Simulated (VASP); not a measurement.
**Li: single point with r2SCAN**

The system is Li.

```
Li
1.0
     0.00000    2.24789    2.11301
     2.24789    0.00000    2.11301
     2.24789    2.24789    0.00000
Li
1
Direct
  0.00000 0.00000 0.00000
```

```json
{
 "Program": "VASP 6.6.1",
 "Task": "single point",
 "Functional": "r2SCAN",
 "Potentials or basis": "VASP PAW PBE potentials, release 64 (Li_sv)",
 "Cutoff": "830 eV",
 "k mesh": "12 × 12 × 12",
 "Occupations": "gaussian, width 0.2 eV",
 "Spin": "no spin polarisation",
 "Dipole correction": "no",
 "Further INCAR settings": "ALGO = Normal; EDIFF = 1e-06; NBANDS = 8"
}
```

```
Pressure               : -0.5 GPa
Band gap on the k mesh : zero (an odd number of electrons rules out a gap without spin polarisation)
```

Stress tensor (GPa, compression positive):
```
-0.49  0.00  0.00
 0.00 -0.49  0.00
 0.00  0.00 -0.37
```

Levels at points of the mesh, in eV from the Fermi level:
| k point | band 1 | band 2 | band 3 | band 4 | band 5 | band 6 | band 7 |
| --- | --- | --- | --- | --- | --- | --- | --- |
| (0.00, 0.00, 0.00) | -48.17 | -3.74 | 15.42 | 15.53 | 15.53 | 18.75 | 18.75 |
| (0.50, 0.00, 0.00) | -48.15 | 0.06 | 3.06 | 13.05 | 13.97 | 16.44 | 17.68 |
| (0.50, 0.50, 0.00) | -48.15 | 2.27 | 5.46 | 8.41 | 8.41 | 10.35 | 15.76 |
| (0.50, 0.00, 0.50) | -48.15 | 1.41 | 4.62 | 9.22 | 9.52 | 11.28 | 16.48 |

Wall time 7.3 min on 1 thread of Intel Xeon 8481C (shared host), peak memory 0.19 GiB.

Caveat: the PAW data sets were made with another functional, which shifts forces and pressure a little.
